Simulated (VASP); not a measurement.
# Ni (Fm-3m) in VASP: single point with PBE

Aim: the single point of Ni with PBE.

Program: VASP 6.6.1. These are calculated values, not measurements. Logs are shortened: lines on timing, memory, paths and dates and some standing lists are left out, and cuts for length are marked.

**1. The cell of the first run**

The structure is cubic, space group Fm-3m (No. 225). Conventional cell: a = 3.520 Å, b = 3.520 Å, c = 3.520 Å, α = 90.00°, β = 90.00°, γ = 90.00°. Within 3.3 Å of Ni (site symmetry m-3m) lie 12 Ni at 2.49 Å.

**2. Single point, PBE, collinear spin, ferromagnetic start**

Input file INCAR:

```
SYSTEM = Ni
PREC = Accurate ; ENCUT = 600
EDIFF = 1E-6 ; ISMEAR = 0
SIGMA = 0.2 ; LREAL = .False.
LASPH = .True. ; NELM = 200
ALGO = Normal ; ISIF = 2
LWAVE = .False. ; LCHARG = .False.
ISPIN = 2 ; MAGMOM = 0.74
LORBIT = 11 ; LMAXMIX = 4
GGA = PE ; NBANDS = 15
GGA_COMPAT = .False.
```

Input file KPOINTS:

```
regular mesh
0
Gamma
  28 28 28
  0 0 0
```

Input file POSCAR:

```
Ni
1.0
    0.0000000000      1.7599042290      1.7599042290
    1.7599042290      0.0000000000      1.7599042290
    1.7599042290      1.7599042290      0.0000000000
Ni
1
Direct
    0.0000000000      0.0000000000      0.0000000000
```

Potentials or basis: VASP PAW PBE potentials, release 64 (Ni).

The run is started by

```sh
$ cat potpaw_PBE.64/Ni/POTCAR > POTCAR
$ mpirun -np 1 vasp_std > vasp.out
```

OUTCAR:

```text
SYSTEM = Ni
   PREC = Accurate
   ENCUT = 600
   EDIFF = 1E-6
   ISMEAR = 0
   LREAL = .False.
   LASPH = .True.
   NELM = 200
   ISIF = 2
   ISPIN = 2
   LORBIT = 11
   GGA = PE

 ion  position               nearest neighbor table
   1  0.000  0.000  0.000-

  LATTYP: Found a face centered cubic cell.
 ALAT       =     3.5198084580

  Lattice vectors:

 A1 = (   0.0000000000,   1.7599042290,   1.7599042290)
 A2 = (   1.7599042290,   0.0000000000,   1.7599042290)
 A3 = (   1.7599042290,   1.7599042290,   0.0000000000)

Analysis of symmetry for initial positions (statically):
=====================================================================
 Subroutine PRICEL returns:
 Original cell was already a primitive cell.

 Routine SETGRP: Setting up the symmetry group for a
 face centered cubic supercell.

 Subroutine GETGRP returns: Found 48 space group operations
 (whereof 48 operations were pure point group operations)
 out of a pool of 48 trial point group operations.

The static configuration has the point symmetry O_h .

Analysis of symmetry for dynamics (positions and initial velocities):
=====================================================================
 Subroutine PRICEL returns:
 Original cell was already a primitive cell.

 Routine SETGRP: Setting up the symmetry group for a
 face centered cubic supercell.

 Subroutine GETGRP returns: Found 48 space group operations
 (whereof 48 operations were pure point group operations)
 out of a pool of 48 trial point group operations.

The dynamic configuration has the point symmetry O_h .

Analysis of structural, dynamic, and magnetic symmetry:
=====================================================================
 Subroutine PRICEL returns:
 Original cell was already a primitive cell.

 Routine SETGRP: Setting up the symmetry group for a
 face centered cubic supercell.

 Subroutine GETGRP returns: Found 48 space group operations
 (whereof 48 operations were pure point group operations)
 out of a pool of 48 trial point group operations.

The overall configuration has the point symmetry O_h .

 Subroutine INISYM returns: Found 48 space group operations
 (whereof 48 operations are pure point group operations),
 and found     1 'primitive' translations

----------------------------------------------------------------------------------------

                                     Primitive cell

  volume of cell :      10.9018

  direct lattice vectors                    reciprocal lattice vectors
     0.000000000  1.759904229  1.759904229    -0.284106369  0.284106369  0.284106369
     1.759904229  0.000000000  1.759904229     0.284106369 -0.284106369  0.284106369
     1.759904229  1.759904229  0.000000000     0.284106369  0.284106369 -0.284106369

  length of vectors
     2.488880429  2.488880429  2.488880429     0.492086666  0.492086666  0.492086666

  position of ions in fractional coordinates (direct lattice)
     0.000000000  0.000000000  0.000000000

  ion indices of the primitive-cell ions
   primitive index   ion index
                 1           1

----------------------------------------------------------------------------------------

 KPOINTS: regular mesh

Automatic generation of k-mesh.
 Grid dimensions read from file:
 generate k-points for:   28   28   28

 Generating k-lattice:

  Cartesian coordinates                     Fractional coordinates (reciprocal lattice)
    -0.010146656  0.010146656  0.010146656     0.035714286  0.000000000  0.000000000
     0.010146656 -0.010146656  0.010146656     0.000000000  0.035714286  0.000000000
     0.010146656  0.010146656 -0.010146656     0.000000000  0.000000000  0.035714286

  Length of vectors
     0.017574524  0.017574524  0.017574524

  Shift w.r.t. Gamma in fractional coordinates (k-lattice)
     0.000000000  0.000000000  0.000000000

 Subroutine IBZKPT returns following result:
 ===========================================

 Found    624 irreducible k-points:

 Following reciprocal coordinates:
            Coordinates               Weight
  0.000000  0.000000  0.000000      1.000000
  0.035714  0.000000  0.000000      8.000000
  0.071429  0.000000  0.000000      8.000000
  0.107143  0.000000  0.000000      8.000000
  0.142857  0.000000  0.000000      8.000000
  0.178571  0.000000  0.000000      8.000000
[... 16 lines left out ...]
  0.285714  0.035714  0.000000     24.000000
  0.321429  0.035714  0.000000     24.000000
 [... further k-points ...]
   k-points           NKPTS =    624   k-points in BZ     NKDIM =    624   number of bands    NBANDS=     15
   number of dos      NEDOS =    301   number of ions     NIONS =      1
   total plane-waves  NPLWV =   8000
   dimension x,y,z NGX =    20 NGY =   20 NGZ =   20
   dimension x,y,z NGXF=    40 NGYF=   40 NGZF=   40
   ions per type =               1
   NGX,Y,Z   is equivalent  to a cutoff of  13.36, 13.36, 13.36 a.u.
   NGXF,Y,Z  is equivalent  to a cutoff of  26.72, 26.72, 26.72 a.u.
 SYSTEM =  Ni
   PREC   = accura    normal or accurate (medium, high low for compatibility)
   ISTART =      0    job   : 0-new  1-cont  2-samecut
   ICHARG =      2    charge: 1-file 2-atom 10-const
   ISPIN  =      2    spin polarized calculation?
   LNONCOLLINEAR =      F non collinear calculations
   LSORBIT =      F    spin-orbit coupling
   LASPH  =      T    aspherical Exc in radial PAW
   ENCUT  =  600.0 eV  44.10 Ry    6.64 a.u.   4.97  4.97  4.97*2*pi/ulx,y,z
   NELM   =    200;   NELMIN=  2; NELMDL= -5     # of ELM steps
   EDIFF  = 0.1E-05   stopping-criterion for ELM
   LREAL  =      F    real-space projection
   EDIFFG = 0.1E-04   stopping-criterion for IOM
   NSW    =      0    number of steps for IOM
   IBRION =     -1    ionic relax: 0-MD 1-quasi-New 2-CG
   NFREE  =      0    steps in history (QN), initial steepest desc. (CG)
   ISIF   =      2    stress and relaxation
   ISYM   =      2    0-nonsym 1-usesym 2-fastsym
   POTIM  = 0.5000    time-step for ionic-motion
   TEBEG  =    0.0;   TEEND  =   0.0 temperature during run
   PSTRESS=    0.0 pullay stress
   NELECT =      10.0000    total number of electrons
   NUPDOWN=      -1.0000    fix difference up-down
   EMIN   =  10.00;   EMAX   =-10.00  energy-range for DOS
   EFERMI =   0.00;   METHOD = LEGACY
   ISMEAR =     0;   SIGMA  =   0.20  broadening in eV -4-tet -1-fermi 0-gaus
   EFERMI_NEDOS =   21; number of points for ismear=-14 and -15
   IALGO  =     38    algorithm
   IMIX   =      4    mixing-type and parameters
     AMIX     =   0.40;   BMIX     =  1.00
     AMIX_MAG =   1.60;   BMIX_MAG =  1.00
  volume/ion in A,a.u.               =      10.90        73.57
  Fermi-wavevector in a.u.,A,eV,Ry     =   1.590654  3.005901 34.425203  2.530181
  Thomas-Fermi vector in A             =   2.689316
   LORBIT       =     11    0 simple, 1 ext, 2 COOP (PROOUT), +10 PAW based schemes
   GGA     = PE    functional components
   LHFCALC =     F    Hartree Fock is set to
   AEXX    =    0.0000 exact exchange contribution
   IVDW    =     0    specifies the selected vdW correction
   LEPSILON=     F    determine dielectric tensor
   LRPA    =     F    only Hartree local field effects (RPA)
 spin polarized calculation
 Gauss-broadening in eV      SIGMA  =   0.20
  energy-cutoff  :      600.00
  volume of cell :       10.90
 maximum number of plane-waves:       380
   NGX =  9   NGY =  9   NGZ =  9

 number of electron      10.0000009 magnetization       0.6184010

 Free energy of the ion-electron system (eV)
  ---------------------------------------------------
  ext. energy  EPLUGINS =         0.00000000
  ---------------------------------------------------
  free energy    TOTEN  =        -5.48740347 eV

  energy without entropy =       -5.45299027  energy(sigma->0) =       -5.47019687

 E-fermi :   9.3380     XC(G=0): -13.2435

 val. band max:        9.3377370021   @ k =   0.3571   0.2500   0.0000
 cond. band min:       9.3388276792   @ k =  -0.2500   0.3571   0.1429
 fundamental gap:      0.0010906771
 Fermi energy:         9.3379587771

 spin component 1

 k-point     1 :       0.0000    0.0000    0.0000
  band No.  band energies     occupation
      1       0.3511      1.00000
      2       6.9293      1.00000
      3       6.9293      1.00000
      4       6.9293      1.00000
      5       8.0938      1.00000
      6       8.0938      1.00000
      7      33.0542      0.00000
      8      36.8977      0.00000
      9      36.8977      0.00000
     10      36.8977      0.00000
     11      39.8325      0.00000
     12      39.8325      0.00000
     13      39.8325      0.00000
     14      42.7997      0.00000
     15      49.0778      0.00000
[... 397 lines left out ...]
 k-point    24 :       0.3214    0.0357    0.0000
  band No.  band energies     occupation
      1       3.5093      1.00000
      2       6.7302      1.00000
      3       7.0953      1.00000
      4       7.1263      1.00000
      5       8.3019      1.00000
      6       8.4146      1.00000
      7      20.9357      0.00000
      8      32.2814      0.00000
      9      33.2045      0.00000
     10      35.5920      0.00000
     11      38.0165      0.00000
     12      40.0429      0.00000
     13      42.2538      0.00000
     14      47.7288      0.00000
     15      50.0644      0.00000

 [... further k-points ...]

 spin component 2

 k-point     1 :       0.0000    0.0000    0.0000
  band No.  band energies     occupation
      1       0.3170      1.00000
      2       7.6666      1.00000
      3       7.6666      1.00000
      4       7.6666      1.00000
      5       8.6805      1.00000
      6       8.6805      1.00000
      7      32.8933      0.00000
      8      36.8817      0.00000
      9      36.8817      0.00000
     10      36.8817      0.00000
     11      39.9309      0.00000
     12      39.9309      0.00000
     13      39.9309      0.00000
     14      42.6757      0.00000
     15      49.2697      0.00000
[... 397 lines left out ...]
 k-point    24 :       0.3214    0.0357    0.0000
  band No.  band energies     occupation
      1       3.5741      1.00000
      2       7.2616      1.00000
      3       7.7372      1.00000
      4       7.7795      1.00000
      5       8.9883      0.99328
      6       9.1065      0.94918
      7      21.1186      0.00000
      8      32.1743      0.00000
      9      33.2947      0.00000
     10      35.6866      0.00000
     11      38.0253      0.00000
     12      40.0657      0.00000
     13      42.2766      0.00000
     14      47.8254      0.00000
     15      50.1476      0.00000

 [... further k-points ...]
[... 5 lines left out ...]
  --------------------------------------------------------------------------------------
  -------------------------------------------------------------------------------------
  Total       -0.0123851     -0.0123851     -0.0123851      0.0000000      0.0000000      0.0000000
  in kB       -1.8201720     -1.8201720     -1.8201720      0.0000000      0.0000000      0.0000000
  external PRESSURE =      -1.8201720 kB  Pullay stress =       0.0000000 kB

 VOLUME and BASIS-vectors are now :
 -----------------------------------------------------------------------------
  energy-cutoff  :      600.00
  volume of cell :       10.90
      direct lattice vectors                 reciprocal lattice vectors
     0.000000000  1.759904229  1.759904229    -0.284106369  0.284106369  0.284106369
     1.759904229  0.000000000  1.759904229     0.284106369 -0.284106369  0.284106369
     1.759904229  1.759904229  0.000000000     0.284106369  0.284106369 -0.284106369

 POSITION                                       TOTAL-FORCE (eV/Angst)
 -----------------------------------------------------------------------------------
      0.00000      0.00000      0.00000        -0.000000     -0.000000     -0.000000
 -----------------------------------------------------------------------------------
    total drift:                               -0.000000     -0.000000     -0.000000

  FREE ENERGIE OF THE ION-ELECTRON SYSTEM (eV)
  ---------------------------------------------------
  free  energy   TOTEN  =        -5.4874034715 eV

  energy  without entropy=       -5.4529902741  energy(sigma->0) =       -5.47019687

 total charge

# of ion       s       p       d       tot
------------------------------------------
    1        0.497   0.496   8.314   9.306

 magnetization (x)

# of ion       s       p       d       tot
------------------------------------------
    1       -0.006  -0.024   0.661   0.631
```

Run time: 4.5 min. Hardware: 1 thread of Oxide Virtual Turin-like, shared host; peak memory 0.25 GiB.

What came out:

```
Free energy                                           : -5.4874 eV
Pressure                                              : -0.2 GPa
Net moment                                            : 0.62 μB per cell
Site moments                                          : Ni +0.63 μB
Valence electrons inside the program's atomic spheres : Ni 9.31
```
